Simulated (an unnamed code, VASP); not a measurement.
This is a calculation of Co for VASP 6.6.1.

INCAR

```
SYSTEM = Co
ALGO = Normal ; EDIFF = 1E-6
ENCUT = 520 ; GGA = CA
ISIF = 2 ; ISMEAR = -1
ISPIN = 2 ; LASPH = .TRUE.
LCHARG = .TRUE. ; LELF = .TRUE.
LMAXMIX = 4 ; LORBIT = 11
LREAL = .FALSE. ; LVHAR = .TRUE.
LWAVE = .FALSE. ; MAGMOM = 2 2 2 2
NBANDS = 30 ; NELM = 150
PREC = Accurate ; SIGMA = 0.05
```

Contents of KPOINTS:

```
k-points
0
G
  12 12 4
  0 0 0
```

The input POSCAR:

```
Co
1.0
    2.4869235940      0.0000000000      0.0000000000
   -1.2434617971      2.1537390097      0.0000000000
    0.0000000000      0.0000000000      8.1417998233
Co
4
Direct
    0.6666666667      0.3333333333      0.7500000000
    0.0000000000      0.0000000000      0.5000000000
    0.3333333333      0.6666666667      0.2500000000
    0.0000000000      0.0000000000      0.0000000000
```

Potentials or basis: VASP PAW LDA potentials, release 64 (Co).

Launch:

```bash
$ cat potpaw_LDA.64/Co/POTCAR > POTCAR
$ mpirun -np 1 vasp_std > vasp.out
```

Q: Set up the same calculation for the unnamed code. Potentials there: all-electron LAPW, scalar-relativistic.

A: As run (the cutoff follows the program's own potentials):

input.yaml

```yaml
crystal:
  lattice:
    - [2.486923594, 0.0, 0.0]
    - [-1.2434617971, 2.1537390097, 0.0]
    - [0.0, 0.0, 8.1417998233]
  atoms:
    - { symbol: Co, position: [0.6666666667, 0.3333333333, 0.75], spin: 2.0 }
    - { symbol: Co, position: [0.0, 0.0, 0.5], spin: 2.0 }
    - { symbol: Co, position: [0.3333333333, 0.6666666667, 0.25], spin: 2.0 }
    - { symbol: Co, position: [0.0, 0.0, 0.0], spin: 2.0 }
kpoints:
  mp_grid: { grid: [12, 12, 4] }
scf:
  occupations: { method: fermi_dirac, width: 0.05 }
hamiltonian:
  xc: lda
  pseudopotentials: { kind: all_electron, lapw: { basis_error: 0.002 } }
magnetization:
  spin_polarized: true
output:
  forces: true
  stress: true
  eigenvalues: true
```

Potentials or basis: all-electron LAPW, scalar-relativistic.

Launch:

```sh
$ dft run input.yaml --threads 4 --pin off --max-ram 12288MiB --backend cpu --events-out ev --progress --plain --runs-dir out
```

Both were run:

|  | VASP | unnamed code | unnamed code less VASP |
| --- | --- | --- | --- |
| gap on the k mesh at the Fermi level (eV) | none | none | - |
| pressure (GPa) | -19.2 | -18.2 | +1.03 |
| traceless stress, the component that is largest in VASP (GPa) | -2.12 | -2.42 | -0.300 |
| net moment per atom (μB) | 1.57 | 1.62 | +0.050 |
| size of the moment on the site where the two differ most (μB) | 1.56 | 1.65 | +0.083 |

LDA's correlation is that of Perdew and Zunger in VASP and of Perdew and Wang (1992) in the unnamed code. Site moments also hang on the region over which each program counts them. A gap of «none» marks a metal or a gap that the smearing closes. The unnamed code ran all-electron here, and VASP with PAW potentials.

Time and hardware:

|  | VASP | unnamed code |
| --- | --- | --- |
| wall time | not given | 34 s |
| run on | 1 core | 4 threads |
| processor | Intel Xeon 6975P-C (Granite Rapids) | Arm Neoverse V1 |
| launch command | `mpirun -np 1 vasp_std > vasp.out` | `dft run input.yaml --threads 4 --pin off --max-ram 12288MiB --backend cpu --events-out ev --progress --plain --runs-dir out` |

Each run was timed once on a shared host, so it is rough. A run may also have computed things that aren't shown. The unnamed code was a development build.
